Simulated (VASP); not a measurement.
Here is a VASP 6.6.1 calculation.

The input INCAR:

```
  PREC = Accurate
  ENCUT = 600
  EDIFF = 1E-6
  ISMEAR = 0
  SIGMA = 0.1
  LREAL = F
  LASPH = T
  NELM = 60
  ALGO = Normal
  ISIF = 3
  LWAVE = F
  LCHARG = F
  GGA = PE
  IBRION = 2
  NSW = 100
  EDIFFG = -0.01
```

The input KPOINTS:

```
Automatic mesh
0
Gamma
  6 6 8
```

POSCAR

```
ZrSb3
1.0
    6.6029290652      0.0000000000      0.0000000000
   -3.3014645326      5.7183043099      0.0000000000
    0.0000000000      0.0000000000      5.4501525956
Zr Sb
2 6
Direct
    0.3333333333      0.6666666667      0.2500000000
    0.6666666667      0.3333333333      0.7500000000
    0.8198011324      0.6396022648      0.2500000000
    0.1801988676      0.8198011324      0.7500000000
    0.3603977352      0.1801988676      0.2500000000
    0.1801988676      0.3603977352      0.7500000000
    0.8198011324      0.1801988676      0.2500000000
    0.6396022648      0.8198011324      0.7500000000
```

Potentials or basis: VASP PAW PBE potentials, release 64 (Zr_sv, Sb).

The run is started by

```sh
$ cat potpaw_PBE.64/Zr_sv/POTCAR potpaw_PBE.64/Sb/POTCAR > POTCAR
$ mpirun -np 1 vasp_std > vasp.out
```

Question: Estimate the relaxed volume.

Answer: 25.41 Å³/atom.

Question: What does it give for the relaxed cell?

Answer: a = 6.490 Å, b = 6.490 Å, c = 5.573 Å, α = 90.00°, β = 90.00°, γ = 120.00°.

Question: Estimate the space group after relaxing (to 0.1 Å).

Answer: P6_3/mmc (No. 194).

Step by step:
```
step  energy change (eV)  largest force (eV/Å)  pressure (GPa)  volume (Å³)
   1              0.0000                0.0485           -0.23       205.78
   2             -0.0086                0.0979            0.10       204.69
   3             -0.0124                0.1589            0.51       203.40
   4             -0.0177                0.1423            0.29       203.76
   5             -0.0242                0.0875           -0.32       204.82
   6             -0.0270                0.0553           -0.21       204.21
   7             -0.0281                0.0130           -0.05       203.48
   8             -0.0288                0.0066           -0.02       203.38
   9             -0.0290                0.0002            0.02       203.28
```

Cost: the PBE cell relaxation behind this (8 atoms in its input) needed 15 min on one MPI rank of Intel Xeon 6975P-C (Granite Rapids). The host was shared, so the time is rough.
